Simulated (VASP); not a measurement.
Wanted: the native input for a VASP 6.6.1 run.

| Quantity | Value |
| --- | --- |
| Task | single point |
| Functional | PBEsol |
| Potentials or basis | VASP PAW PBE potentials, release 64 (Nb_sv, S, C) |
| Cutoff | 520 eV |
| k mesh | 3 × 3 × 2 |
| Occupations | fermi-dirac, width 0.05 eV |
| Spin | no spin polarisation |
| Dipole correction | no |
| Further INCAR settings | LREAL = Auto; ALGO = Normal; EDIFF = 1e-06; NBANDS = 92 |

The structure of Nb7C4S8 (a cell with a defect) lies in POSCAR:

```
Nb7C4S8
1.0
    3.2713142500      5.6660824900      0.0000000000
   -3.2713142500      5.6660824900      0.0000000000
    0.0000000000     -1.8886941600      8.4813790000
Nb S C
7 8 4
Direct
    0.1882290891      0.1999421185      0.1494456267
    0.3180106765      0.3093918164      0.8668075085
    0.3096625212      0.8111135817      0.8592602689
    0.1878645111      0.6893565338      0.1501353730
    0.8063769472      0.3078293069      0.8671290364
    0.6984586990      0.6896909691      0.1494458625
    0.8079059406      0.8194832447      0.8668017312
    0.1081266116      0.1194379676      0.6723998538
    0.3980169132      0.3819371373      0.3213320617
    0.1069732577      0.6084716999      0.6711664459
    0.3886798447      0.8901578057      0.3334672345
    0.6120543424      0.1135409391      0.6747210566
    0.8786447544      0.3801347137      0.3180304759
    0.6179180476      0.6096149626      0.6723874738
    0.8803959504      0.8995845686      0.3212804191
    0.0101731212     -0.0058256475     -0.0057679300
    0.0007355856      0.5022129352      0.0066854694
    0.4919197828     -0.0066107389     -0.0064615672
    0.4926938141      0.5116439960     -0.0057786593
```

The input as run:

INCAR

```
ALGO = Normal ; EDIFF = 1E-6
ENCUT = 520 ; GGA = PS
ISIF = 2 ; ISMEAR = -1
LASPH = True ; LCHARG = False
LREAL = Auto ; LWAVE = False
NBANDS = 92 ; NELM = 100
PREC = Accurate ; SIGMA = 0.05
```

KPOINTS

```
k-points
0
Gamma
  3 3 2
```

Potentials or basis: VASP PAW PBE potentials, release 64 (Nb_sv, S, C).

Run with:

```sh
$ cat potpaw_PBE.64/Nb_sv/POTCAR potpaw_PBE.64/S/POTCAR potpaw_PBE.64/C/POTCAR > POTCAR
$ mpirun -np 1 vasp_std > vasp.out
```

Results of the run:

```yaml
Pressure: -2.7 GPa
Largest_force: 0.025 eV/Å
Band_gap_on_the_k_mesh: zero (an odd number of electrons rules out a gap without spin polarisation)
```

Caveat: the k points lie up to 0.37 Å⁻¹ apart, too coarse for converged energies and pressures of a metal; the PAW data sets were made with another functional, which shifts forces and pressure a little.

Run time: 22 min on 1 thread of Oxide Virtual Turin-like Processor (shared host), peak memory 0.49 GiB.
